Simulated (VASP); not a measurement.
# Mo6CO in VASP: notebook

Runs on Mo6CO. Level: PBE. Tasks: single point.

Everything below comes from runs of VASP 6.6.1. Logs are shortened: lines on timing, memory, paths and dates and some standing lists are left out, and cuts for length are marked.

## 1. The cell of the first run

The cell holds a slab with vacuum, 8 atoms: a = 4.470 Å, b = 4.470 Å, c = 22.260 Å, α = 90.00°, β = 90.00°, γ = 120.00°.

## 2. Single point, PBE

Contents of INCAR:

```
SYSTEM = Mo6CO
ALGO = Normal
DIPOL = 0.5 0.5 0.331
EDIFF = 1E-6
ENCUT = 520
GGA = PE
IDIPOL = 3
ISIF = 2
ISMEAR = 0
LASPH = .True.
LCHARG = .False.
LDIPOL = .True.
LREAL = .False.
LWAVE = .False.
NBANDS = 57
NELM = 60
PREC = Accurate
SIGMA = 0.1
```

Contents of KPOINTS:

```
k-points
0
Gamma
  6 6 1
  0 0 0
```

Contents of POSCAR:

```
Mo6CO
1.0
    4.4695765303      0.0000000000      0.0000000000
   -2.2347882651      3.8707668194      0.0000000000
    0.0000000000      0.0000000000     22.2595667262
Mo C O
6 1 1
Direct
    0.6666666667      0.3333333333      0.1796980170
    0.3333333333      0.6666666667      0.2206848206
    0.0000000000      0.0000000000      0.2616716241
    0.6666666667      0.3333333333      0.2990464568
    0.3333333333      0.6666666667      0.3355219825
    0.0000000000      0.0000000000      0.3710569405
    0.1666666667      0.3333333333      0.4752817904
    0.2964328752      0.5928657504      0.5013380028
```

Potentials or basis: VASP PAW PBE potentials, release 64 (Mo_sv, C, O).

On the command line:

```console
cat potpaw_PBE.64/Mo_sv/POTCAR potpaw_PBE.64/C/POTCAR potpaw_PBE.64/O/POTCAR > POTCAR
mpirun -np 1 vasp_std > vasp.out
```

OUTCAR:

```text
SYSTEM = Mo6CO
   EDIFF = 1E-6
   ENCUT = 520
   GGA = PE
   ISIF = 2
   ISMEAR = 0
   LASPH = .True.
   LREAL = .False.
   NELM = 60
   PREC = Accurate

 ion  position               nearest neighbor table
   1  0.667  0.333  0.180-   4 2.66   2 2.74   2 2.74   2 2.74   3 3.16   3 3.16   3 3.16
   2  0.333  0.667  0.221-   5 2.56   3 2.74   3 2.74   3 2.74   1 2.74   1 2.74   1 2.74   4 3.11
                             4 3.11   4 3.11
   3  0.000  0.000  0.262-   6 2.43   4 2.71   4 2.71   4 2.71   2 2.74   2 2.74   2 2.74   5 3.06
                             5 3.06   5 3.06   1 3.16   1 3.16   1 3.16
   4  0.667  0.333  0.299-   1 2.66   5 2.71   5 2.71   5 2.71   3 2.71   3 2.71   3 2.71   6 3.04
                             6 3.04   6 3.04   2 3.11   2 3.11   2 3.11
   5  0.333  0.667  0.336-   2 2.56   6 2.70   6 2.70   6 2.70   4 2.71   4 2.71   4 2.71   3 3.06
                             3 3.06   3 3.06
   6  0.000  0.000  0.371-   3 2.43   7 2.65   5 2.70   5 2.70   5 2.70   4 3.04   4 3.04   4 3.04

   7  0.167  0.333  0.475-   8 1.16   6 2.65
   8  0.296  0.593  0.501-   7 1.16

  LATTYP: Found a hexagonal cell.
 ALAT       =     4.4695765303
 C/A-ratio  =     4.9802406504

  Lattice vectors:

 A1 = (   4.4695765303,   0.0000000000,   0.0000000000)
 A2 = (  -2.2347882651,   3.8707668194,   0.0000000000)
 A3 = (   0.0000000000,   0.0000000000,  22.2595667262)

Analysis of symmetry for initial positions (statically):
=====================================================================
 Subroutine PRICEL returns:
 Original cell was already a primitive cell.

 Routine SETGRP: Setting up the symmetry group for a
 hexagonal supercell.

 Subroutine GETGRP returns: Found  2 space group operations
 (whereof  2 operations were pure point group operations)
 out of a pool of 24 trial point group operations.

The static configuration has the point symmetry C_1h.

Analysis of symmetry for dynamics (positions and initial velocities):
=====================================================================
 Subroutine PRICEL returns:
 Original cell was already a primitive cell.

 Routine SETGRP: Setting up the symmetry group for a
 hexagonal supercell.

 Subroutine GETGRP returns: Found  2 space group operations
 (whereof  2 operations were pure point group operations)
 out of a pool of 24 trial point group operations.

The dynamic configuration has the point symmetry C_1h.

 Subroutine INISYM returns: Found  2 space group operations
 (whereof  2 operations are pure point group operations),
 and found     1 'primitive' translations

----------------------------------------------------------------------------------------

                                     Primitive cell

  volume of cell :     385.1058

  direct lattice vectors                    reciprocal lattice vectors
     4.469576530  0.000000000  0.000000000     0.223734842  0.129173371  0.000000000
    -2.234788265  3.870766819  0.000000000     0.000000000  0.258346743  0.000000000
     0.000000000  0.000000000 22.259566726     0.000000000  0.000000000  0.044924504

  length of vectors
     4.469576530  4.469576530 22.259566726     0.258346743  0.258346743  0.044924504

  position of ions in fractional coordinates (direct lattice)
     0.666666667  0.333333333  0.179698017
     0.333333333  0.666666667  0.220684821
     0.000000000  0.000000000  0.261671624
     0.666666667  0.333333333  0.299046457
     0.333333333  0.666666667  0.335521982
     0.000000000  0.000000000  0.371056940
     0.166666667  0.333333333  0.475281790
     0.296432875  0.592865750  0.501338003

  ion indices of the primitive-cell ions
   primitive index   ion index
                 1           1
                 2           2
                 3           3
                 4           4
                 5           5
                 6           6
                 7           7
                 8           8

----------------------------------------------------------------------------------------

 KPOINTS: k-points

Automatic generation of k-mesh.
 Grid dimensions read from file:
 generate k-points for:    6    6    1

 Generating k-lattice:

  Cartesian coordinates                     Fractional coordinates (reciprocal lattice)
     0.037289140  0.021528895  0.000000000     0.166666667  0.000000000  0.000000000
     0.000000000  0.043057790  0.000000000     0.000000000  0.166666667  0.000000000
     0.000000000  0.000000000  0.044924504     0.000000000  0.000000000  1.000000000

  Length of vectors
     0.043057790  0.043057790  0.044924504

  Shift w.r.t. Gamma in fractional coordinates (k-lattice)
     0.000000000  0.000000000  0.000000000

 Subroutine IBZKPT returns following result:
 ===========================================

 Found     13 irreducible k-points:

 Following reciprocal coordinates:
            Coordinates               Weight
  0.000000  0.000000  0.000000      1.000000
  0.166667  0.000000  0.000000      4.000000
  0.000000  0.166667  0.000000      2.000000
  0.333333  0.000000  0.000000      4.000000
  0.000000  0.333333  0.000000      2.000000
  0.500000  0.000000  0.000000      2.000000
  0.000000  0.500000  0.000000      1.000000
  0.166667  0.166667  0.000000      4.000000
 -0.333333  0.166667  0.000000      2.000000
  0.333333  0.166667  0.000000      4.000000
 -0.166667  0.500000  0.000000      4.000000
  0.500000  0.333333  0.000000      4.000000
  0.333333  0.333333  0.000000      2.000000
   k-points           NKPTS =     13   k-points in BZ     NKDIM =     13   number of bands    NBANDS=     57
   number of dos      NEDOS =    301   number of ions     NIONS =      8
   total plane-waves  NPLWV = 217728
   dimension x,y,z NGX =    36 NGY =   36 NGZ =  168
   dimension x,y,z NGXF=    72 NGYF=   72 NGZF=  336
   ions per type =               6   1   1
   NGX,Y,Z   is equivalent  to a cutoff of  13.39, 13.39, 12.55 a.u.
   NGXF,Y,Z  is equivalent  to a cutoff of  26.78, 26.78, 25.09 a.u.
 SYSTEM =  Mo6CO
   PREC   = accura    normal or accurate (medium, high low for compatibility)
   ISTART =      0    job   : 0-new  1-cont  2-samecut
   ICHARG =      2    charge: 1-file 2-atom 10-const
   ISPIN  =      1    spin polarized calculation?
   LNONCOLLINEAR =      F non collinear calculations
   LSORBIT =      F    spin-orbit coupling
   LASPH  =      T    aspherical Exc in radial PAW
   ENCUT  =  520.0 eV  38.22 Ry    6.18 a.u.   8.31  8.31 41.39*2*pi/ulx,y,z
   NELM   =     60;   NELMIN=  2; NELMDL= -5     # of ELM steps
   EDIFF  = 0.1E-05   stopping-criterion for ELM
   LREAL  =      F    real-space projection
   EDIFFG = 0.1E-04   stopping-criterion for IOM
   NSW    =      0    number of steps for IOM
   IBRION =     -1    ionic relax: 0-MD 1-quasi-New 2-CG
   NFREE  =      0    steps in history (QN), initial steepest desc. (CG)
   ISIF   =      2    stress and relaxation
   ISYM   =      2    0-nonsym 1-usesym 2-fastsym
   POTIM  = 0.5000    time-step for ionic-motion
   TEBEG  =    0.0;   TEEND  =   0.0 temperature during run
   PSTRESS=    0.0 pullay stress
   NELECT =      94.0000    total number of electrons
   NUPDOWN=      -1.0000    fix difference up-down
   EMIN   =  10.00;   EMAX   =-10.00  energy-range for DOS
   EFERMI =   0.00;   METHOD = LEGACY
   ISMEAR =     0;   SIGMA  =   0.10  broadening in eV -4-tet -1-fermi 0-gaus
   EFERMI_NEDOS =   21; number of points for ismear=-14 and -15
   IALGO  =     38    algorithm
   IMIX   =      4    mixing-type and parameters
     AMIX     =   0.40;   BMIX     =  1.00
     AMIX_MAG =   1.60;   BMIX_MAG =  1.00
  volume/ion in A,a.u.               =      48.14       324.85
  Fermi-wavevector in a.u.,A,eV,Ry     =   1.023114  1.933405 14.242069  1.046763
  Thomas-Fermi vector in A             =   2.156830
   LORBIT       =      0    0 simple, 1 ext, 2 COOP (PROOUT), +10 PAW based schemes
   GGA     = PE    functional components
   LHFCALC =     F    Hartree Fock is set to
   AEXX    =    0.0000 exact exchange contribution
   IVDW    =     0    specifies the selected vdW correction
   LEPSILON=     F    determine dielectric tensor
   LRPA    =     F    only Hartree local field effects (RPA)
 non-spin polarized calculation
 Gauss-broadening in eV      SIGMA  =   0.10
  energy-cutoff  :      520.00
  volume of cell :      385.11
 maximum number of plane-waves:     10413
 NGX is ok and might be reduce to    36
   NGX = 17   NGY = 17   NGZ = 83

 dipolmoment           0.000000      0.000000     -0.010265 electrons x Angstroem

 number of electron      94.0000011 magnetization

 dipolmoment           0.000000      0.000000      0.063875 electrons x Angstroem

 Free energy of the ion-electron system (eV)
  ---------------------------------------------------
  ext. energy  EPLUGINS =         0.00000000
  ---------------------------------------------------
  free energy    TOTEN  =       -73.97774236 eV

  energy without entropy =      -73.93168261  energy(sigma->0) =      -73.95471248

 E-fermi :   0.6214     XC(G=0):  -4.8874

 val. band max:        0.6152231869   @ k =   0.5000   0.0000   0.0000
 cond. band min:       0.6377393432   @ k =   0.3333   0.0000   0.0000
 fundamental gap:      0.0225161563
 Fermi energy:         0.6213699895

 k-point     1 :       0.0000    0.0000    0.0000
  band No.  band energies     occupation
      1     -60.5252      2.00000
      2     -60.2910      2.00000
      3     -60.2413      2.00000
      4     -60.2278      2.00000
      5     -60.0787      2.00000
      6     -60.0228      2.00000
[... 49 lines left out ...]
     56       2.6307      0.00000
     57       2.6914      0.00000

 k-point     2 :       0.1667    0.0000    0.0000
  band No.  band energies     occupation
      1     -60.5039      2.00000
      2     -60.2917      2.00000
      3     -60.2450      2.00000
      4     -60.2295      2.00000
      5     -60.0837      2.00000
      6     -60.0342      2.00000
[... 49 lines left out ...]
     56       2.6289      0.00000
     57       2.6709      0.00000

 k-point     3 :       0.0000    0.1667    0.0000
  band No.  band energies     occupation
      1     -60.5039      2.00000
      2     -60.2917      2.00000
      3     -60.2450      2.00000
      4     -60.2295      2.00000
      5     -60.0837      2.00000
      6     -60.0342      2.00000
[... 534 lines left out ...]
      1     -60.4048      2.00000
      2     -60.3293      2.00000
      3     -60.2804      2.00000
      4     -60.2005      2.00000
      5     -60.1025      2.00000
      6     -60.0737      2.00000
[... 49 lines left out ...]
     56       2.3181      0.00000
     57       2.4659      0.00000

 k-point    13 :       0.3333    0.3333    0.0000
  band No.  band energies     occupation
      1     -60.3732      2.00000
      2     -60.3306      2.00000
      3     -60.3083      2.00000
      4     -60.1909      2.00000
      5     -60.1081      2.00000
      6     -60.0807      2.00000
[... 49 lines left out ...]
     56       2.2218      0.00000
     57       2.2670      0.00000

------------------------ aborting loop because EDIFF is reached ----------------------------------------

 vacuum level on the upper side and lower side of the slab       (xc-potential included)         0.179        -0.471

  FORCE on cell =-STRESS in cart. coord.  units (eV):
  Direction    XX          YY          ZZ          XY          YZ          ZX
  --------------------------------------------------------------------------------------
  -------------------------------------------------------------------------------------
  Total       -5.1502022     -6.3092961     -2.3287408     -0.0000000     -1.2108406     -0.0000000
  in kB      -21.4266741    -26.2489173     -9.6883906     -0.0000000     -5.0375279     -0.0000000
  external PRESSURE =     -19.1213274 kB  Pullay stress =       0.0000000 kB

 VOLUME and BASIS-vectors are now :
 -----------------------------------------------------------------------------
  energy-cutoff  :      520.00
  volume of cell :      385.11
      direct lattice vectors                 reciprocal lattice vectors
     4.469576530  0.000000000  0.000000000     0.223734842  0.129173371  0.000000000
    -2.234788265  3.870766819  0.000000000     0.000000000  0.258346743  0.000000000
     0.000000000  0.000000000 22.259566726     0.000000000  0.000000000  0.044924504

 POSITION                                       TOTAL-FORCE (eV/Angst)
 -----------------------------------------------------------------------------------
      2.23479      1.29026      4.00000        -0.000000     -0.023139      1.414007
     -0.00000      2.58051      4.91235         0.000000      0.006611     -0.061636
      0.00000      0.00000      5.82470         0.000000      0.022097     -1.906788
      2.23479      1.29026      6.65664         0.000000      0.077324     -0.401169
     -0.00000      2.58051      7.46857         0.000000      0.012955      0.211651
      0.00000      0.00000      8.25957         0.000000      0.182589      1.442257
      0.00000      1.29026     10.57957         0.000000      0.496384     -0.806029
      0.00000      2.29485     11.15957        -0.000000     -0.774820      0.107707
 -----------------------------------------------------------------------------------
    total drift:                                0.000001     -0.000161      0.000212

  FREE ENERGIE OF THE ION-ELECTRON SYSTEM (eV)
  ---------------------------------------------------
  free  energy   TOTEN  =       -73.9777423577 eV

  energy  without entropy=      -73.9316826101  energy(sigma->0) =      -73.95471248

 vacuum level on the upper side and lower side of the slab         4.635         3.966
```

Wall time 7.5 min (1 thread of Intel Xeon 6975P-C (Granite Rapids), shared host); peak memory 0.64 GiB.

Results:

- Free energy: -73.9777 eV
- Largest force: 1.907 eV/Å
- Band gap on the k mesh: zero (filled and empty bands overlap)

Forces on the atoms (eV/Å):
```
Mo   0.000 -0.023  1.414
Mo   0.000  0.007 -0.062
Mo   0.000  0.022 -1.907
Mo   0.000  0.077 -0.401
Mo   0.000  0.013  0.212
Mo   0.000  0.183  1.442
C    0.000  0.496 -0.806
O    0.000 -0.775  0.108
```

## 3. Single point, PBE

Contents of INCAR:

```
  PREC = Accurate
  ENCUT = 520
  EDIFF = 1E-6
  ISMEAR = 0
  SIGMA = 0.1
  LREAL = F
  LASPH = T
  NELM = 60
  ALGO = Normal
  ISIF = 2
  LWAVE = F
  LCHARG = F
  LDIPOL = T
  IDIPOL = 3
  DIPOL = 0.5 0.5 0.340
  GGA = PE
  NBANDS = 57
```

Contents of KPOINTS:

```
regular mesh
0
Gamma
  6 6 1
```

Edit POSCAR of step 2 so:

```diff
@@ -14,3 +14,3 @@
     0.0000000000      0.0000000000      0.3710569405
-    0.1666666667      0.3333333333      0.4752817904
-    0.2964328752      0.5928657504      0.5013380028
+    0.1666666667      0.3333333333      0.5134676190
+    0.2964328752      0.5928657504      0.5395238314
```

Potentials or basis: VASP PAW PBE potentials, release 64 (Mo_sv, C, O).

On the command line:

```console
cat potpaw_PBE.64/Mo_sv/POTCAR potpaw_PBE.64/C/POTCAR potpaw_PBE.64/O/POTCAR > POTCAR
mpirun -np 1 vasp_std > vasp.out
```

Wall time 7.6 min (1 thread of Intel Xeon 6975P-C (Granite Rapids), shared host); peak memory 0.63 GiB.

The run converged. Its results:

| Item | Value |
| --- | --- |
| Free energy | -73.6317 eV |
| Largest force | 1.520 eV/Å |
| Band gap on the k mesh | zero (bands 47 and 48 overlap by 0.06 eV) |

Forces on the atoms (eV/Å):
```
Mo   0.000 -0.003  1.429
Mo   0.000  0.003 -0.214
Mo   0.000 -0.003 -1.455
Mo   0.000  0.003 -0.149
Mo   0.000  0.000  0.097
Mo   0.000  0.066  0.483
C    0.000  1.292  0.490
O    0.000 -1.359 -0.681
```

Levels at points of the mesh, in eV from the Fermi level:
| k point | band 43 | band 44 | band 45 | band 46 | band 47 | band 48 | band 49 | band 50 | band 51 | band 52 |
| --- | --- | --- | --- | --- | --- | --- | --- | --- | --- | --- |
| (0.00, 0.00, 0.00) | -1.24 | -1.24 | -1.22 | -1.22 | -0.94 | -0.02 | 1.07 | 1.13 | 1.20 | 1.24 |
| (0.50, 0.00, 0.00) | -1.44 | -1.26 | -0.66 | -0.36 | 0.03 | 0.06 | 0.18 | 0.68 | 1.17 | 1.28 |
| (0.00, 0.50, 0.00) | -1.44 | -1.25 | -0.64 | -0.39 | 0.03 | 0.06 | 0.19 | 0.69 | 1.23 | 1.42 |

## 4. Single point, PBE

Contents of INCAR:

```
ALGO = Normal
DIPOL = 0.5 0.5 0.326
EDIFF = 1E-6
ENCUT = 520
GGA = PE
IDIPOL = 3
ISIF = 2
ISMEAR = 0
LASPH = True
LCHARG = False
LDIPOL = True
LREAL = False
LWAVE = False
NBANDS = 57
NELM = 80
PREC = Accurate
SIGMA = 0.1
```

Contents of KPOINTS:

```
k-points
0
Gamma
  6 6 1
```

Edit POSCAR of step 3 so:

```diff
@@ -14,3 +14,3 @@
     0.0000000000      0.0000000000      0.3710569405
-    0.1666666667      0.3333333333      0.5134676190
-    0.2964328752      0.5928657504      0.5395238314
+    0.1666666667      0.3333333333      0.4438346374
+    0.1666666667      0.3333333333      0.4959470623
```

On the command line:

```console
cat potpaw_PBE.64/Mo_sv/POTCAR potpaw_PBE.64/C/POTCAR potpaw_PBE.64/O/POTCAR > POTCAR
mpirun -np 1 vasp_std > vasp.out
```

Run time: 14 min. Hardware: 1 thread of Oxide Virtual Turin-like, shared host; peak memory 0.6 GiB.

It converged, with:

- Free energy: -74.6548 eV
- Largest force: 2.171 eV/Å
- Band gap on the k mesh: zero (filled and empty bands touch)

Forces in eV/Å, atoms in the order of the input:
```
Mo   0.000 -0.065  1.750
Mo   0.000 -0.149 -0.452
Mo   0.000  0.270 -2.155
Mo   0.000 -0.081 -0.670
Mo   0.000  0.011  0.641
Mo   0.000 -0.189  0.693
C    0.000 -0.602 -1.164
O    0.000  0.805  1.356
```

Levels at points of the mesh, in eV from the Fermi level:
```
           k point  band 45  band 46  band 47  band 48  band 49  band 50
(0.00, 0.00, 0.00)    -1.21    -1.20    -0.73     0.14     0.85     1.17
(0.50, 0.00, 0.00)    -0.82    -0.22    -0.03     0.15     0.28     0.77
(0.00, 0.50, 0.00)    -0.71    -0.22    -0.05     0.04     0.33     0.72
```

## 5. The runs side by side

```tsv
cell	gap on the mesh (eV)	largest force (eV/Å)
as given, atomic positions A	none	1.91
as given, atomic positions B	none	1.52
as given, atomic positions C	none	2.17
```

Alike in all rows: task single point; level PBE; potentials or basis VASP PAW PBE potentials, release 64 (Mo_sv, C, O); no spin polarisation; k mesh 6 × 6 × 1; cutoff (eV) 520; smearing gaussian 0.1 eV.

Absolute energies hang on the potentials; compare differences alone.
